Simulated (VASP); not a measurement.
A run of VASP 6.6.1 is set up as follows.

File INCAR:

```
PREC = Accurate ; ENCUT = 500
EDIFF = 1E-8 ; ISMEAR = 0
SIGMA = 0.01 ; LREAL = F
LASPH = T ; NELM = 120
ALGO = Normal ; ISIF = 3
LWAVE = F ; LCHARG = F
IBRION = 6 ; NFREE = 2
POTIM = 0.015 ; NSW = 1
GGA_COMPAT = F
```

Contents of KPOINTS:

```
Automatic mesh
0
Gamma
  8 8 8
```

The input POSCAR:

```
TlBr
1.0
    3.6594627625      0.0000000000      0.0000000000
    0.0000000000      3.6594627625      0.0000000000
    0.0000000000      0.0000000000      3.6594627625
Tl Br
1 1
Direct
    0.0000000000      0.0000000000      0.0000000000
    0.5000000000      0.5000000000      0.5000000000
```

Potentials or basis: VASP PAW LDA potentials, release 64 (Tl_d, Br).

Run with:

```sh
$ cat potpaw_LDA.64/Tl_d/POTCAR potpaw_LDA.64/Br/POTCAR > POTCAR
$ mpirun -np 1 vasp_std > vasp.out
```

(1) Predict the elastic constants C11, C12, C44.

(2) Predict the Voigt bulk modulus.

(3) What does it give for the highest phonon frequency at Γ, LO-TO splitting left out?

Results:

(1) 84, 58, 31 GPa.

(2) 67 GPa.

(3) 86 cm⁻¹.

On the elastic constants: the cell is under a pressure of 7.1 GPa, the mean of the first three numbers on the first "in kB" line of OUTCAR. VASP's IBRION = 6 tables leave the pressure out of the nine constants of the upper-left block (C11, C12, …, C33). This is a convention, and it matters only for a stressed cell: the moduli and the test of stability need the slopes of stress against strain, which include it. So 7.1 GPa was added to those nine, and the others, such as C44, are unchanged. That makes C11 84 GPa in place of 77, and the Voigt bulk modulus 67 GPa in place of 60.

Caveat: the cell is under stress, which shifts elastic constants.

Timing: the LDA elastic-constant run behind this (2 atoms in its input) took 8 min of wall time on one MPI rank of virtual AMD Turin. The host was shared, so the time is rough.
